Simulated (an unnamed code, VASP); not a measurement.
**Two plane-wave programs on NaHfSc4Nb3**

```
CELL_PARAMETERS angstrom
5.74100 0.00000 0.00000
0.00000 5.74100 0.00000
0.00000 0.00000 5.74100
ATOMIC_POSITIONS crystal
Na 0.50000 0.50000 0.50000
Hf 0.00000 0.00000 0.00000
Sc 0.23967 0.23967 0.23967
Sc 0.76033 0.76033 0.23967
Sc 0.23967 0.76033 0.76033
Sc 0.76033 0.23967 0.76033
Nb 0.00000 0.50000 0.00000
Nb 0.00000 0.00000 0.50000
Nb 0.50000 0.00000 0.00000
```

Change from the starting cell: species swapped into the NaZrCu3Se4 type (P-43m, No. 215).

Alike in both runs: task relaxation of cell and atoms; functional PBE; k mesh 4 × 4 × 4; occupations gaussian, width 0.1 eV; no spin polarisation.

|  | VASP | unnamed code |
| --- | --- | --- |
| version | VASP 6.6.1 | unnamed code |
| potentials or method | VASP PAW PBE potentials, release 64 (Na_pv, Hf_pv, Sc_sv, Nb_sv) | scalar-relativistic, plane waves, PAW |
| plane-wave cutoff (eV) | 600 | 420 |
| valence electrons in the cell | 100 | 118 |

```csv
,VASP,unnamed code,unnamed code less VASP
"gap on the k mesh at the Fermi level, each at its own relaxed structure (eV)",none,none,-
relaxed volume (Å³/atom),27.75,27.67,-0.086
relaxed length of the cell vector where the two differ most in proportion (Å),6.298,6.291,-0.0065
```

A gap of «none» marks a metal or a gap that the smearing closes. VASP's potentials hold 100 valence electrons a cell and the unnamed code's 118, so a difference there can come from the potentials and not from the codes.

Spin-orbit coupling is off throughout. Noted on VASP's run: the volume moved by over 15 %.

Run times:

|  | VASP | unnamed code |
| --- | --- | --- |
| wall time | not given | 29 s |
| run on | 1 core | 1 thread |
| processor | AMD EPYC 9755 | AMD EPYC 9R45 (Zen 5) |
| launch command | `mpirun -np 1 vasp_std > vasp.out` | `dft run input.yaml --threads 1 --pin off --max-ram 2560MiB --backend cpu --events-out ev --progress --plain --runs-dir out` |

Each run was timed once on a shared host, so it is rough. The unnamed code's time covers its whole relaxation, of 6 steps. The unnamed code was a development build. These times show the scale of the cost.
